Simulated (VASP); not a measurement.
# Fe2O3 (Hematite) (R-3c) in VASP: a series of runs

Fe2O3 (Hematite) is run at these levels: PBE; tasks: single point.

All numbers are computed with VASP 6.6.1; they aren't measurements. Logs are shortened: lines on timing, memory, paths and dates and some standing lists are left out, and cuts for length are marked.

## (1) The cell of the first run

The structure is trigonal, space group R-3c (No. 167). The conventional cell has a = 5.038 Å, b = 5.038 Å, c = 13.772 Å, α = 90.00°, β = 90.00°, γ = 120.00°. Within 2.6 Å of Fe (site symmetry 3) lie 6 O at 1.95 to 2.12 Å. Within 2.6 Å of O (site symmetry 2) lie 4 Fe at 1.95 to 2.12 Å.

## (2) Single point, PBE

Contents of INCAR:

```
SYSTEM = Fe2O3
PREC = Accurate ; ENCUT = 520
EDIFF = 1E-7 ; ISMEAR = -1
SIGMA = 0.05 ; LREAL = .False.
LASPH = .True. ; NELM = 60
ALGO = Normal ; ISIF = 2
LWAVE = .False. ; LCHARG = .False.
GGA = PE ; NBANDS = 45
```

Contents of KPOINTS:

```
regular mesh
0
Gamma
  5 5 5
  0 0 0
```

Contents of POSCAR:

```
Fe2O3
1.0
    2.5190000000      1.4543453300      4.5906666700
   -2.5190000000      1.4543453300      4.5906666700
    0.0000000000     -2.9086906600      4.5906666700
Fe O
4 6
Direct
    0.3553000000      0.3553000000      0.3553000000
    0.1447000000      0.1447000000      0.1447000000
    0.6447000000      0.6447000000      0.6447000000
    0.8553000000      0.8553000000      0.8553000000
    0.5559000000      0.9441000000      0.2500000000
    0.2500000000      0.5559000000      0.9441000000
    0.9441000000      0.2500000000      0.5559000000
    0.4441000000      0.0559000000      0.7500000000
    0.7500000000      0.4441000000      0.0559000000
    0.0559000000      0.7500000000      0.4441000000
```

Potentials or basis: VASP PAW PBE potentials, release 64 (Fe, O).

The run is started by

```sh
cat potpaw_PBE.64/Fe/POTCAR potpaw_PBE.64/O/POTCAR > POTCAR
mpirun -np 1 vasp_std > vasp.out
```

OUTCAR:

```text
SYSTEM = Fe2O3
   PREC = Accurate
   ENCUT = 520
   EDIFF = 1E-7
   ISMEAR = -1
   LREAL = .False.
   LASPH = .True.
   NELM = 60
   ISIF = 2
   GGA = PE

 ion  position               nearest neighbor table
   1  0.355  0.355  0.355-  10 1.95   8 1.95   9 1.95   5 2.12   6 2.12   7 2.12   2 2.90   3 2.97
                             3 2.97   3 2.97
   2  0.145  0.145  0.145-   9 1.95   8 1.95  10 1.95   5 2.12   7 2.12   6 2.12   1 2.90   4 2.97
                             4 2.97   4 2.97
   3  0.645  0.645  0.645-   7 1.95   5 1.95   6 1.95   8 2.12   9 2.12  10 2.12   4 2.90   1 2.97
                             1 2.97   1 2.97
   4  0.855  0.855  0.855-   6 1.95   5 1.95   7 1.95   8 2.12  10 2.12   9 2.12   3 2.90   2 2.97
                             2 2.97   2 2.97
   5  0.556  0.944  0.250-   3 1.95   4 1.95   1 2.12   2 2.12
   6  0.250  0.556  0.944-   4 1.95   3 1.95   1 2.12   2 2.12
   7  0.944  0.250  0.556-   3 1.95   4 1.95   2 2.12   1 2.12
   8  0.444  0.056  0.750-   1 1.95   2 1.95   3 2.12   4 2.12
   9  0.750  0.444  0.056-   2 1.95   1 1.95   3 2.12   4 2.12
  10  0.056  0.750  0.444-   1 1.95   2 1.95   4 2.12   3 2.12

  LATTYP: Found a trigonal (rhomboedric) cell.
 ALAT       =     5.4345838676
 COS(alpha) =     0.5703114898

  Lattice vectors:

 A1 = (   2.5190000000,   1.4543453300,   4.5906666700)
 A2 = (  -2.5190000000,   1.4543453300,   4.5906666700)
 A3 = (   0.0000000000,  -2.9086906600,   4.5906666700)

Analysis of symmetry for initial positions (statically):
=====================================================================
 Subroutine PRICEL returns:
 Original cell was already a primitive cell.

 Routine SETGRP: Setting up the symmetry group for a
 trigonal (rhombohedral) supercell.

 Subroutine GETGRP returns: Found 12 space group operations
 (whereof  6 operations were pure point group operations)
 out of a pool of 12 trial point group operations.

The static configuration has the point symmetry S_6 .
 The point group associated with its full space group is D_3d.

Analysis of symmetry for dynamics (positions and initial velocities):
=====================================================================
 Subroutine PRICEL returns:
 Original cell was already a primitive cell.

 Routine SETGRP: Setting up the symmetry group for a
 trigonal (rhombohedral) supercell.

 Subroutine GETGRP returns: Found 12 space group operations
[... 119 lines left out ...]
   NFREE  =      0    steps in history (QN), initial steepest desc. (CG)
   ISIF   =      2    stress and relaxation
   ISYM   =      2    0-nonsym 1-usesym 2-fastsym
   POTIM  = 0.5000    time-step for ionic-motion
   TEBEG  =    0.0;   TEEND  =   0.0 temperature during run
   PSTRESS=    0.0 pullay stress
   NELECT =      68.0000    total number of electrons
   NUPDOWN=      -1.0000    fix difference up-down
   EMIN   =  10.00;   EMAX   =-10.00  energy-range for DOS
   EFERMI =   0.00;   METHOD = LEGACY
   ISMEAR =    -1;   SIGMA  =   0.05  broadening in eV -4-tet -1-fermi 0-gaus
   EFERMI_NEDOS =   21; number of points for ismear=-14 and -15
   IALGO  =     38    algorithm
   IMIX   =      4    mixing-type and parameters
     AMIX     =   0.40;   BMIX     =  1.00
     AMIX_MAG =   1.60;   BMIX_MAG =  1.00
  volume/ion in A,a.u.               =      10.09        68.10
  Fermi-wavevector in a.u.,A,eV,Ry     =   1.435281  2.712288 28.028426  2.060031
  Thomas-Fermi vector in A             =   2.554597
   LORBIT       =      0    0 simple, 1 ext, 2 COOP (PROOUT), +10 PAW based schemes
   GGA     = PE    functional components
   LHFCALC =     F    Hartree Fock is set to
   AEXX    =    0.0000 exact exchange contribution
   IVDW    =     0    specifies the selected vdW correction
   LEPSILON=     F    determine dielectric tensor
   LRPA    =     F    only Hartree local field effects (RPA)
 non-spin polarized calculation
  energy-cutoff  :      520.00
  volume of cell :      100.91
 maximum number of plane-waves:      2741
   NGX = 21   NGY = 21   NGZ = 21

 number of electron      67.9999996 magnetization

 Free energy of the ion-electron system (eV)
  ---------------------------------------------------
  ext. energy  EPLUGINS =         0.00000000
  ---------------------------------------------------
  free energy    TOTEN  =       -72.59379417 eV

  energy without entropy =      -72.45111795  energy(sigma->0) =      -72.52245606

 E-fermi :   3.7610     XC(G=0): -11.6578

 val. band max:        3.7506642834   @ k =  -0.4000   0.2000   0.0000
 cond. band min:       3.7618642326   @ k =   0.4000   0.2000   0.2000
 fundamental gap:      0.0111999491
 Fermi energy:         3.7610486624

 k-point     1 :       0.0000    0.0000    0.0000
  band No.  band energies     occupation
      1     -15.9827      2.00000
      2     -14.5489      2.00000
      3     -14.4538      2.00000
      4     -14.4538      2.00000
      5     -14.4396      2.00000
      6     -14.4396      2.00000
[... 901 lines left out ...]
     44       5.8570      0.00000
     45      11.1234      0.00000

------------------------ aborting loop because EDIFF is reached ----------------------------------------

  FORCE on cell =-STRESS in cart. coord.  units (eV):
  Direction    XX          YY          ZZ          XY          YZ          ZX
  --------------------------------------------------------------------------------------
  -------------------------------------------------------------------------------------
  Total      -17.8472779    -17.8472780    -14.0627859      0.0000000      0.0000000     -0.0000000
  in kB     -283.3739022   -283.3739029   -223.2848363      0.0000000      0.0000000     -0.0000000
  external PRESSURE =    -263.3442138 kB  Pullay stress =       0.0000000 kB

 VOLUME and BASIS-vectors are now :
 -----------------------------------------------------------------------------
  energy-cutoff  :      520.00
  volume of cell :      100.91
      direct lattice vectors                 reciprocal lattice vectors
     2.519000000  1.454345330  4.590666670     0.198491465  0.114599101  0.072611095
    -2.519000000  1.454345330  4.590666670    -0.198491465  0.114599101  0.072611095
     0.000000000 -2.908690660  4.590666670     0.000000000 -0.229198201  0.072611095

 POSITION                                       TOTAL-FORCE (eV/Angst)
 -----------------------------------------------------------------------------------
      0.00000      0.00000      4.89319         0.000000      0.000000     -0.570395
      0.00000      0.00000      1.99281         0.000000      0.000000      0.570395
      0.00000      0.00000      8.87881         0.000000      0.000000      0.570395
      0.00000      0.00000     11.77919         0.000000      0.000000     -0.570395
     -0.97788      1.45435      8.03367         0.226734      0.000000      0.000000
     -0.77056     -1.57404      8.03367        -0.113367      0.196357      0.000000
      1.74844      0.11969      8.03367        -0.113367     -0.196357      0.000000
      0.97788     -1.45435      5.73833        -0.226734      0.000000      0.000000
      0.77056      1.57404      5.73833         0.113367     -0.196357      0.000000
     -1.74844     -0.11969      5.73833         0.113367      0.196357      0.000000
 -----------------------------------------------------------------------------------
    total drift:                               -0.000000     -0.000000     -0.000000

  FREE ENERGIE OF THE ION-ELECTRON SYSTEM (eV)
  ---------------------------------------------------
  free  energy   TOTEN  =       -72.5937941738 eV

  energy  without entropy=      -72.4511179497  energy(sigma->0) =      -72.52245606
```

OSZICAR:

```text
N       E                     dE             d eps       ncg     rms          rms(c)
DAV:   1     0.810886696930E+03    0.81089E+03   -0.31519E+04  1710   0.179E+03
DAV:   2     0.566004202372E+02   -0.75429E+03   -0.70053E+03  1795   0.452E+02
DAV:   3    -0.832188937105E+02   -0.13982E+03   -0.13099E+03  2095   0.216E+02
DAV:   4    -0.916629675248E+02   -0.84441E+01   -0.81868E+01  2033   0.542E+01
[... 10 lines left out ...]
DAV:  15    -0.725937950498E+02    0.67894E-05   -0.19574E-05  2345   0.414E-02    0.709E-03
DAV:  16    -0.725937944570E+02    0.59280E-06   -0.49965E-06  1880   0.151E-02    0.350E-03
DAV:  17    -0.725937942608E+02    0.19619E-06   -0.26467E-07  1396   0.727E-03    0.120E-03
DAV:  18    -0.725937941201E+02    0.14072E-06   -0.15250E-07  1094   0.369E-03    0.652E-04
DAV:  19    -0.725937941738E+02   -0.53669E-07   -0.76822E-08   945   0.286E-03
   1 F= -.72593794E+02 E0= -.72522456E+02  d E =-.142676E+00
```

It took 1.8 min on 1 thread of AMD EPYC 7R13 (Zen 3), shared host; peak memory 0.23 GiB.

Results:

```yaml
Free_energy: -72.5938 eV
Pressure: -26.3 GPa
Largest_force: 0.570 eV/Å
Band_gap_on_the_k_mesh: zero (band 34 reaches 4.03 eV, above the bottom of band 35 at 3.69 eV)
```

Forces in eV/Å, atoms in the order of the input:
```
Fe   0.000  0.000 -0.570
Fe   0.000  0.000  0.570
Fe   0.000  0.000  0.570
Fe   0.000  0.000 -0.570
O    0.227  0.000  0.000
O   -0.113  0.196  0.000
O   -0.113 -0.196  0.000
O   -0.227  0.000  0.000
O    0.113 -0.196  0.000
O    0.113  0.196  0.000
```

Levels at points of the mesh, in eV from the Fermi level:
```
           k point  band 32  band 33  band 34  band 35  band 36  band 37
(0.00, 0.00, 0.00)    -0.50     0.08     0.27     0.27     0.29     0.84
```

Caveat: the run has no spin polarisation; semilocal functionals often make such compounds metallic where correlation or magnetic order opens a gap, which also shifts bond lengths. With open d or f shells a metallic result of PBE can be an artefact of self-interaction; +U or a hybrid may open a gap.

## (3) Single point, PBE, collinear spin, ferrimagnetic start

Contents of INCAR:

```
  PREC = Accurate
  ENCUT = 520
  EDIFF = 1E-6
  ISMEAR = -1
  SIGMA = 0.05
  LREAL = False
  LASPH = True
  NELM = 150
  ALGO = Normal
  ISIF = 2
  LWAVE = False
  LCHARG = False
  ISPIN = 2
  MAGMOM = 4 4 4 -4 0 0 0 0 0 0
  LORBIT = 11
  LMAXMIX = 4
  GGA = PE
  NBANDS = 49
```

Contents of KPOINTS:

```
regular mesh
0
Gamma
  5 5 5
```

POSCAR is that of step 2.

Potentials or basis: VASP PAW PBE potentials, release 64 (Fe, O).

The run is started by

```sh
cat potpaw_PBE.64/Fe/POTCAR potpaw_PBE.64/O/POTCAR > POTCAR
mpirun -np 1 vasp_std > vasp.out
```

It took 29 min on 1 thread of AMD EPYC 7R13, shared host; peak memory 0.35 GiB.

It converged, with:

| Property | Result |
| --- | --- |
| Free energy | -74.4797 eV |
| Pressure | -0.5 GPa |
| Largest force | 0.458 eV/Å |
| Net moment | 8.28 μB per cell |
| Site moments | Fe +3.57, +3.50, +3.47, -3.36; O +0.09, +0.18 μB |
| Valence electrons inside the program's atomic spheres | Fe 6.85, 6.84, 6.87; O 4.99, 5.00 |

Forces in eV/Å, atoms in the order of the input:
```
Fe   0.000  0.000 -0.201
Fe   0.000  0.000  0.458
Fe   0.000  0.000  0.171
Fe   0.000  0.000 -0.037
O    0.355  0.085 -0.195
O   -0.252  0.265 -0.195
O   -0.104 -0.351 -0.195
O    0.165 -0.134  0.064
O    0.033  0.210  0.064
O   -0.199 -0.076  0.064
```

Stress tensor (GPa, compression positive):
```
-0.36  0.00  0.00
 0.00 -0.36  0.00
 0.00  0.00 -0.82
```

Levels at points of the mesh, in eV from the Fermi level:
Spin up:
| k point | band 34 | band 35 | band 36 | band 37 | band 38 | band 39 | band 40 | band 41 | band 42 | band 43 |
| --- | --- | --- | --- | --- | --- | --- | --- | --- | --- | --- |
| (0.00, 0.00, 0.00) | -1.06 | -1.06 | -0.58 | -0.58 | 0.17 | 0.17 | 0.63 | 0.96 | 0.96 | 2.28 |
Spin down:
| k point | band 28 | band 29 | band 30 | band 31 | band 32 | band 33 |
| --- | --- | --- | --- | --- | --- | --- |
| (0.00, 0.00, 0.00) | -0.81 | -0.81 | 0.05 | 0.13 | 0.13 | 0.48 |

Caveat: semilocal functionals often make such compounds metallic where correlation or magnetic order opens a gap, which also shifts bond lengths.
